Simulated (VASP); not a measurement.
CdS: single point with LDA

CdS:

```
CELL_PARAMETERS angstrom
0.00000 2.87825 2.87825
2.87825 0.00000 2.87825
2.87825 2.87825 0.00000
ATOMIC_POSITIONS crystal
Cd 0.00000 0.00000 0.00000
S 0.25000 0.25000 0.25000
```

```
Program                : VASP 6.6.1
Task                   : single point
Functional             : LDA
Potentials or basis    : VASP PAW LDA potentials, release 64 (Cd, S)
Cutoff                 : 500 eV
k mesh                 : 8 × 8 × 8
Occupations            : gaussian, width 0.02 eV
Spin                   : no spin polarisation
Dipole correction      : no
Further INCAR settings : ALGO = Normal; EDIFF = 1e-06; NBANDS = 16
```

```yaml
Pressure: 0.6 GPa
Band_gap_on_the_k_mesh: 0.98 eV
```

Levels at points of the mesh, in eV from the valence-band top:
| k point | band 5 | band 6 | band 7 | band 8 | band 9 | band 10 | band 11 | band 12 | band 13 | band 14 |
| --- | --- | --- | --- | --- | --- | --- | --- | --- | --- | --- |
| (0.00, 0.00, 0.00) | -7.40 | -7.40 | 0.00 | 0.00 | 0.00 | 0.98 | 6.35 | 6.35 | 6.35 | 11.30 |
| (0.50, 0.00, 0.00) | -7.35 | -6.98 | -4.77 | -0.83 | -0.83 | 2.84 | 6.84 | 6.84 | 7.34 | 10.89 |
| (0.50, 0.50, 0.00) | -7.30 | -6.91 | -4.23 | -2.07 | -2.07 | 3.24 | 4.21 | 9.13 | 10.78 | 10.78 |

Wall time 36 s on 1 thread of Intel Xeon 8481C, on a shared host, peak memory 0.15 GiB.
